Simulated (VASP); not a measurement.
# BAsH2 in VASP: a series of runs

The runs below take BAsH2 through single point, with PBE+D3(BJ).

Program: VASP 6.6.1. These are calculated values, not measurements. Logs are shortened: lines on timing, memory, paths and dates and some standing lists are left out, and cuts for length are marked.

## 1. The cell of the first run

The cell holds a slab with vacuum, 4 atoms: a = 3.218 Å, b = 3.218 Å, c = 32.000 Å, α = 90.00°, β = 90.00°, γ = 120.00°.

## 2. Single point, PBE+D3(BJ)

Input file INCAR:

```
  PREC = Accurate
  ENCUT = 420
  EDIFF = 1E-6
  ISMEAR = 0
  SIGMA = 0.02
  LREAL = False
  LASPH = True
  NELM = 120
  ALGO = Normal
  ISIF = 2
  LWAVE = False
  LCHARG = False
  LDIPOL = True
  IDIPOL = 3
  DIPOL = 0.5 0.5 0.497
  GGA = PE
  IVDW = 12
  NBANDS = 13
  GGA_COMPAT = False
  NELMDL = -8
```

Input file KPOINTS:

```
Automatic mesh
0
Gamma
  9 9 1
```

Input file POSCAR:

```
BAsH2
1.0
    3.2180000000      0.0000000000      0.0000000000
   -1.6090000000      2.7868697494      0.0000000000
    0.0000000000      0.0000000000     32.0000000000
B As H
1 1 2
Direct
    0.3333333333      0.6666666667      0.5090818197
    0.6666666667      0.3333333333      0.4904369449
    0.3333333333      0.6666666667      0.5467719691
    0.6666666667      0.3333333333      0.4427719691
```

Potentials or basis: VASP PAW PBE potentials, release 64 (B, As, H).

The run is started by

```sh
cat potpaw_PBE.64/B/POTCAR potpaw_PBE.64/As/POTCAR potpaw_PBE.64/H/POTCAR > POTCAR
mpirun -np 1 vasp_std > vasp.out
```

OUTCAR:

```text
PREC = Accurate
   ENCUT = 420
   EDIFF = 1E-6
   ISMEAR = 0
   LREAL = False
   LASPH = True
   NELM = 120
   ISIF = 2
   GGA = PE
   IVDW = 12
   NELMDL = -8
 IVDW          = 12

 ion  position               nearest neighbor table
   1  0.333  0.667  0.509-   3 1.21   2 1.95   2 1.95   2 1.95
   2  0.667  0.333  0.490-   4 1.53   1 1.95   1 1.95   1 1.95
   3  0.333  0.667  0.547-   1 1.21
   4  0.667  0.333  0.443-   2 1.53

  LATTYP: Found a hexagonal cell.
 ALAT       =     3.2180000000
 C/A-ratio  =     9.9440646364

  Lattice vectors:

 A1 = (   3.2180000000,   0.0000000000,   0.0000000000)
 A2 = (  -1.6090000000,   2.7868697494,   0.0000000000)
 A3 = (   0.0000000000,   0.0000000000,  32.0000000000)

Analysis of symmetry for initial positions (statically):
=====================================================================
 Subroutine PRICEL returns:
 Original cell was already a primitive cell.

 Routine SETGRP: Setting up the symmetry group for a
 hexagonal supercell.

 Subroutine GETGRP returns: Found  6 space group operations
 (whereof  6 operations were pure point group operations)
 out of a pool of 24 trial point group operations.

The static configuration has the point symmetry C_3v.

Analysis of symmetry for dynamics (positions and initial velocities):
=====================================================================
 Subroutine PRICEL returns:
 Original cell was already a primitive cell.

 Routine SETGRP: Setting up the symmetry group for a
 hexagonal supercell.

 Subroutine GETGRP returns: Found  6 space group operations
 (whereof  6 operations were pure point group operations)
 out of a pool of 24 trial point group operations.

The dynamic configuration has the point symmetry C_3v.

 Subroutine INISYM returns: Found  6 space group operations
 (whereof  6 operations are pure point group operations),
 and found     1 'primitive' translations

----------------------------------------------------------------------------------------

                                     Primitive cell

  volume of cell :     286.9807

  direct lattice vectors                    reciprocal lattice vectors
     3.218000000  0.000000000  0.000000000     0.310752020  0.179412762  0.000000000
    -1.609000000  2.786869749  0.000000000     0.000000000  0.358825525  0.000000000
     0.000000000  0.000000000 32.000000000     0.000000000  0.000000000  0.031250000

  length of vectors
     3.218000000  3.218000000 32.000000000     0.358825525  0.358825525  0.031250000

  position of ions in fractional coordinates (direct lattice)
     0.333333333  0.666666667  0.509081820
     0.666666667  0.333333333  0.490436945
     0.333333333  0.666666667  0.546771969
     0.666666667  0.333333333  0.442771969

  ion indices of the primitive-cell ions
   primitive index   ion index
                 1           1
                 2           2
                 3           3
                 4           4

----------------------------------------------------------------------------------------

 KPOINTS: Automatic mesh

Automatic generation of k-mesh.
 Grid dimensions read from file:
 generate k-points for:    9    9    1

 Generating k-lattice:

  Cartesian coordinates                     Fractional coordinates (reciprocal lattice)
     0.034528002  0.019934751  0.000000000     0.111111111 -0.000000000  0.000000000
     0.000000000  0.039869503  0.000000000     0.000000000  0.111111111  0.000000000
     0.000000000  0.000000000  0.031250000     0.000000000  0.000000000  1.000000000

  Length of vectors
     0.039869503  0.039869503  0.031250000

  Shift w.r.t. Gamma in fractional coordinates (k-lattice)
     0.000000000  0.000000000  0.000000000

 Subroutine IBZKPT returns following result:
 ===========================================

 Found     12 irreducible k-points:

 Following reciprocal coordinates:
            Coordinates               Weight
  0.000000  0.000000  0.000000      1.000000
  0.111111  0.000000  0.000000      6.000000
  0.222222  0.000000  0.000000      6.000000
  0.333333  0.000000  0.000000      6.000000
  0.444444  0.000000  0.000000      6.000000
  0.111111  0.111111  0.000000      6.000000
  0.222222  0.111111  0.000000     12.000000
  0.333333  0.111111  0.000000     12.000000
  0.444444  0.111111  0.000000      6.000000
  0.222222  0.222222  0.000000      6.000000
  0.333333  0.222222  0.000000     12.000000
  0.333333  0.333333  0.000000      2.000000
   k-points           NKPTS =     12   k-points in BZ     NKDIM =     12   number of bands    NBANDS=     13
   number of dos      NEDOS =    301   number of ions     NIONS =      4
   total plane-waves  NPLWV = 124416
   dimension x,y,z NGX =    24 NGY =   24 NGZ =  216
   dimension x,y,z NGXF=    48 NGYF=   48 NGZF=  432
   ions per type =               1   1   2
   NGX,Y,Z   is equivalent  to a cutoff of  12.40, 12.40, 11.22 a.u.
   NGXF,Y,Z  is equivalent  to a cutoff of  24.80, 24.80, 22.44 a.u.
 SYSTEM =  unknown system
   PREC   = accura    normal or accurate (medium, high low for compatibility)
   ISTART =      0    job   : 0-new  1-cont  2-samecut
   ICHARG =      2    charge: 1-file 2-atom 10-const
   ISPIN  =      1    spin polarized calculation?
   LNONCOLLINEAR =      F non collinear calculations
   LSORBIT =      F    spin-orbit coupling
   LASPH  =      T    aspherical Exc in radial PAW
   ENCUT  =  420.0 eV  30.87 Ry    5.56 a.u.   5.38  5.38 53.47*2*pi/ulx,y,z
   NELM   =    120;   NELMIN=  2; NELMDL= -8     # of ELM steps
   EDIFF  = 0.1E-05   stopping-criterion for ELM
   LREAL  =      F    real-space projection
   EDIFFG = 0.1E-04   stopping-criterion for IOM
   NSW    =      0    number of steps for IOM
   IBRION =     -1    ionic relax: 0-MD 1-quasi-New 2-CG
   NFREE  =      0    steps in history (QN), initial steepest desc. (CG)
   ISIF   =      2    stress and relaxation
   ISYM   =      2    0-nonsym 1-usesym 2-fastsym
   POTIM  = 0.5000    time-step for ionic-motion
   TEBEG  =    0.0;   TEEND  =   0.0 temperature during run
   PSTRESS=    0.0 pullay stress
   NELECT =      10.0000    total number of electrons
   NUPDOWN=      -1.0000    fix difference up-down
   EMIN   =  10.00;   EMAX   =-10.00  energy-range for DOS
   EFERMI =   0.00;   METHOD = LEGACY
   ISMEAR =     0;   SIGMA  =   0.02  broadening in eV -4-tet -1-fermi 0-gaus
   EFERMI_NEDOS =   21; number of points for ismear=-14 and -15
   IALGO  =     38    algorithm
   IMIX   =      4    mixing-type and parameters
     AMIX     =   0.40;   BMIX     =  1.00
     AMIX_MAG =   1.60;   BMIX_MAG =  1.00
  volume/ion in A,a.u.               =      71.75       484.16
  Fermi-wavevector in a.u.,A,eV,Ry     =   0.534717  1.010468  3.890208  0.285922
  Thomas-Fermi vector in A             =   1.559250
   LORBIT       =      0    0 simple, 1 ext, 2 COOP (PROOUT), +10 PAW based schemes
   GGA     = PE    functional components
   LHFCALC =     F    Hartree Fock is set to
   AEXX    =    0.0000 exact exchange contribution
   IVDW    =    12    specifies the selected vdW correction
   LEPSILON=     F    determine dielectric tensor
   LRPA    =     F    only Hartree local field effects (RPA)
 non-spin polarized calculation
 Gauss-broadening in eV      SIGMA  =   0.02
  energy-cutoff  :      420.00
  volume of cell :      286.98
 maximum number of plane-waves:      5699
 NGX is ok and might be reduce to    24
   NGX = 11   NGY = 11   NGZ =107

 number of electron      10.0000000 magnetization

 dipolmoment           0.000000      0.000000     -0.000001 electrons x Angstroem

 number of electron       9.9999998 magnetization

 dipolmoment           0.000000      0.000000      0.047448 electrons x Angstroem

 Free energy of the ion-electron system (eV)
  ---------------------------------------------------
  ext. energy  EPLUGINS =         0.00000000
  ---------------------------------------------------
  free energy    TOTEN  =       -17.95673113 eV

  energy without entropy =      -17.95673113  energy(sigma->0) =      -17.95673113

 E-fermi :  -3.4357     XC(G=0):  -1.6792

 val. band max:       -3.5357311563   @ k =   0.0000   0.0000   0.0000
 cond. band min:      -0.4211690122   @ k =   0.0000   0.0000   0.0000
 fundamental gap:      3.1145621441
 Fermi energy:        -3.4357427688

 k-point     1 :       0.0000    0.0000    0.0000
  band No.  band energies     occupation
      1     -17.9467      2.00000
      2     -11.1336      2.00000
      3      -6.6177      2.00000
      4      -3.5357      2.00000
      5      -3.5357      2.00000
      6      -0.4212      0.00000
      7       0.6059      0.00000
      8       0.8314      0.00000
      9       1.2841      0.00000
     10       1.4204      0.00000
     11       1.7574      0.00000
     12       2.0363      0.00000
     13       2.1524      0.00000

 k-point     2 :       0.1111    0.0000    0.0000
  band No.  band energies     occupation
      1     -17.7518      2.00000
      2     -10.9912      2.00000
      3      -6.5737      2.00000
      4      -4.8090      2.00000
      5      -3.9811      2.00000
      6      -0.2324      0.00000
      7       0.8443      0.00000
      8       1.0017      0.00000
      9       1.4096      0.00000
     10       1.5888      0.00000
     11       1.9707      0.00000
     12       2.1291      0.00000
     13       2.7059      0.00000
[... 129 lines left out ...]
 k-point    11 :       0.3333    0.2222    0.0000
  band No.  band energies     occupation
      1     -14.9560      2.00000
      2     -11.4294      2.00000
      3      -8.5969      2.00000
      4      -7.9972      2.00000
      5      -6.7716      2.00000
      6       0.9246      0.00000
      7       1.5537      0.00000
      8       3.1620      0.00000
      9       4.0887      0.00000
     10       4.6513      0.00000
     11       5.1861      0.00000
     12       5.4702      0.00000
     13       5.9127      0.00000

 k-point    12 :       0.3333    0.3333    0.0000
  band No.  band energies     occupation
      1     -14.5969      2.00000
      2     -11.5378      2.00000
      3      -9.1228      2.00000
      4      -7.9139      2.00000
      5      -6.9573      2.00000
      6       1.0345      0.00000
      7       1.4596      0.00000
      8       3.0030      0.00000
      9       5.2482      0.00000
     10       5.8564      0.00000
     11       5.9330      0.00000
     12       6.6032      0.00000
     13       6.6934      0.00000

------------------------ aborting loop because EDIFF is reached ----------------------------------------

 vacuum level on the upper side and lower side of the slab       (xc-potential included)         0.463        -0.477

 Edisp (eV)   -0.41901

 E8    (eV) :    -0.1597

  FORCE on cell =-STRESS in cart. coord.  units (eV):
  Direction    XX          YY          ZZ          XY          YZ          ZX
  --------------------------------------------------------------------------------------
  -------------------------------------------------------------------------------------
  Total       4.57373     4.57373     0.53543     0.00000     0.00000    -0.00000
  in kB      25.53459    25.53459     2.98925     0.00000     0.00000    -0.00000
  external pressure =       18.02 kB  Pullay stress =        0.00 kB

 VOLUME and BASIS-vectors are now :
 -----------------------------------------------------------------------------
  energy-cutoff  :      420.00
  volume of cell :      286.98
      direct lattice vectors                 reciprocal lattice vectors
     3.218000000  0.000000000  0.000000000     0.310752020  0.179412762  0.000000000
    -1.609000000  2.786869749  0.000000000     0.000000000  0.358825525  0.000000000
     0.000000000  0.000000000 32.000000000     0.000000000  0.000000000  0.031250000

 POSITION                                       TOTAL-FORCE (eV/Angst)
 -----------------------------------------------------------------------------------
     -0.00000      1.85791     16.29062        -0.000000     -0.000000      0.674863
      1.60900      0.92896     15.69398         0.000000     -0.000000     -0.573548
     -0.00000      1.85791     17.49670        -0.000000     -0.000000      0.021584
      1.60900      0.92896     14.16870        -0.000000      0.000000     -0.122898
 -----------------------------------------------------------------------------------
    total drift:                               -0.000000     -0.000000     -0.000502

  FREE ENERGIE OF THE ION-ELECTRON SYSTEM (eV)
  ---------------------------------------------------
  free  energy   TOTEN  =       -18.3757435777 eV

  energy  without entropy=      -18.3757435777  energy(sigma->0) =      -18.37574358

 vacuum level on the upper side and lower side of the slab         1.526         0.568
```

Run time: 55 s. Hardware: 1 thread of Intel Xeon 8481C, shared host; peak memory 0.35 GiB.

What came out:

```
Free energy                : -18.3757 eV
Largest force              : 0.675 eV/Å
Band gap on the k mesh     : 3.11 eV
Dispersion energy per atom : -0.105 eV
```

Forces in eV/Å, atoms in the order of the input:
```
B    0.000  0.000  0.675
As   0.000  0.000 -0.574
H    0.000  0.000  0.022
H    0.000  0.000 -0.123
```

## 3. Single point, PBE+D3(BJ)

This run uses another cell than the first one.

Input file INCAR:

```
ALGO = Normal ; DIPOL = 0.5 0.5 0.497
EDIFF = 1E-6 ; ENCUT = 420
GGA = PE ; GGA_COMPAT = F
IDIPOL = 3 ; ISIF = 2
ISMEAR = 0 ; IVDW = 12
LASPH = T ; LCHARG = T
LDIPOL = T ; LELF = T
LREAL = F ; LVACPOTAV = T
LVHAR = T ; LWAVE = F
NBANDS = 13 ; NELM = 120
NELMDL = -8 ; PREC = Accurate
SIGMA = 0.02
```

Input file KPOINTS:

```
k-points
0
Gamma
  9 9 1
```

Input file POSCAR:

```
BAsH2
1.0
    3.5800000000      0.0000000000      0.0000000000
   -1.7900000000      3.1003709455      0.0000000000
    0.0000000000      0.0000000000     32.0000000000
B As H
1 1 2
Direct
    0.3333333333      0.6666666667      0.5095763007
    0.6666666667      0.3333333333      0.4902871469
    0.3333333333      0.6666666667      0.5485688441
    0.6666666667      0.3333333333      0.4409750941
```

Potentials or basis: VASP PAW PBE potentials, release 64 (B, As, H).

The run is started by

```sh
cat potpaw_PBE.64/B/POTCAR potpaw_PBE.64/As/POTCAR potpaw_PBE.64/H/POTCAR > POTCAR
mpirun -np 1 vasp_std > vasp.out
```

OUTCAR:

```text
EDIFF = 1E-6
   ENCUT = 420
   GGA = PE
   ISIF = 2
   ISMEAR = 0
   IVDW = 12
   LASPH = T
   LREAL = F
   NELM = 120
   NELMDL = -8
   PREC = Accurate
 IVDW          = 12

 ion  position               nearest neighbor table
   1  0.333  0.667  0.510-   3 1.25   2 2.16   2 2.16   2 2.16
   2  0.667  0.333  0.490-   4 1.58   1 2.16   1 2.16   1 2.16
   3  0.333  0.667  0.549-   1 1.25
   4  0.667  0.333  0.441-   2 1.58

  LATTYP: Found a hexagonal cell.
 ALAT       =     3.5800000000
[... 385 lines left out ...]
  --------------------------------------------------------------------------------------
  -------------------------------------------------------------------------------------
  Total      -3.16384    -3.16384    -2.66507     0.00000    -0.00000     0.00000
  in kB     -14.27178   -14.27178   -12.02187     0.00000    -0.00000     0.00000
  external pressure =      -13.52 kB  Pullay stress =        0.00 kB

 VOLUME and BASIS-vectors are now :
 -----------------------------------------------------------------------------
  energy-cutoff  :      420.00
  volume of cell :      355.18
      direct lattice vectors                 reciprocal lattice vectors
     3.580000000  0.000000000  0.000000000     0.279329609  0.161271025  0.000000000
    -1.790000000  3.100370945  0.000000000     0.000000000  0.322542050  0.000000000
     0.000000000  0.000000000 32.000000000     0.000000000  0.000000000  0.031250000

 POSITION                                       TOTAL-FORCE (eV/Angst)
 -----------------------------------------------------------------------------------
     -0.00000      2.06691     16.30644        -0.000000      0.000000      0.239423
      1.79000      1.03346     15.68919         0.000000      0.000000     -0.154183
     -0.00000      2.06691     17.55420         0.000000     -0.000000     -0.829927
      1.79000      1.03346     14.11120         0.000000      0.000000      0.744687
 -----------------------------------------------------------------------------------
    total drift:                               -0.000000     -0.000000     -0.000077

  FREE ENERGIE OF THE ION-ELECTRON SYSTEM (eV)
  ---------------------------------------------------
  free  energy   TOTEN  =       -18.4207159722 eV

  energy  without entropy=      -18.4207159722  energy(sigma->0) =      -18.42071597

 vacuum level on the upper side and lower side of the slab         1.312         0.454
```

OSZICAR:

```text
N       E                     dE             d eps       ncg     rms          rms(c)
DAV:   1     0.509025947465E+02    0.50903E+02   -0.25426E+03   312   0.405E+02
DAV:   2    -0.128244282049E+02   -0.63727E+02   -0.53707E+02   451   0.868E+01
DAV:   3    -0.192204264067E+02   -0.63960E+01   -0.63792E+01   441   0.372E+01
[... 18 lines left out ...]
DAV:  22    -0.180861451637E+02   -0.63454E-05   -0.10554E-07   500   0.143E-03    0.409E-04
DAV:  23    -0.180861575430E+02   -0.12379E-04   -0.47721E-07   370   0.200E-03    0.168E-04
DAV:  24    -0.180861590848E+02   -0.15418E-05   -0.24871E-08   492   0.567E-04    0.147E-04
DAV:  25    -0.180861602030E+02   -0.11183E-05   -0.18789E-08   405   0.427E-04    0.583E-05
DAV:  26    -0.180861603496E+02   -0.14656E-06   -0.81317E-10   452   0.127E-04
   1 F= -.18420716E+02 E0= -.18420716E+02  d E =-.814144E-17
```

stdout:

```text
POSCAR found type information on POSCAR B AsH
 POSCAR found :  3 types and       4 ions
 scaLAPACK will be used
 LDA part: xc-table for (Slater+PW92), standard interpolation
 POSCAR, INCAR and KPOINTS ok, starting setup
 FFT: planning ... GRIDC
 FFT: planning ... GRID_SOFT
 FFT: planning ... GRID
 WAVECAR not read
 entering main loop
 -----------------------------------------------------------------------------
|                                                                             |
|           W    W    AA    RRRRR   N    N  II  N    N   GGGG   !!!           |
|           W    W   A  A   R    R  NN   N  II  NN   N  G    G  !!!           |
|           W    W  A    A  R    R  N N  N  II  N N  N  G       !!!           |
|           W WW W  AAAAAA  RRRRR   N  N N  II  N  N N  G  GGG   !            |
|           WW  WW  A    A  R   R   N   NN  II  N   NN  G    G                |
|           W    W  A    A  R    R  N    N  II  N    N   GGGG   !!!           |
|                                                                             |
|     Did not find any points to average over, which means that no vacuum     |
|     field-free region was found. Please increase the size of  your cell     |
|     in the dimension of the dipole correction to obtain accurate            |
|     workfunction values.                                                    |
|                                                                             |
 -----------------------------------------------------------------------------
```

Run time: 2.4 min. Hardware: 1 thread of Intel Xeon 8481C, shared host; peak memory 0.37 GiB.

Results:

```yaml
Free_energy: -18.4207 eV
Largest_force: 0.830 eV/Å
Band_gap_on_the_k_mesh: 2.91 eV
Dispersion_energy_per_atom: -0.084 eV
```

Forces on the atoms (eV/Å):
```
B    0.000  0.000  0.239
As   0.000  0.000 -0.154
H    0.000  0.000 -0.830
H    0.000  0.000  0.745
```

[end of part 1 of 2]
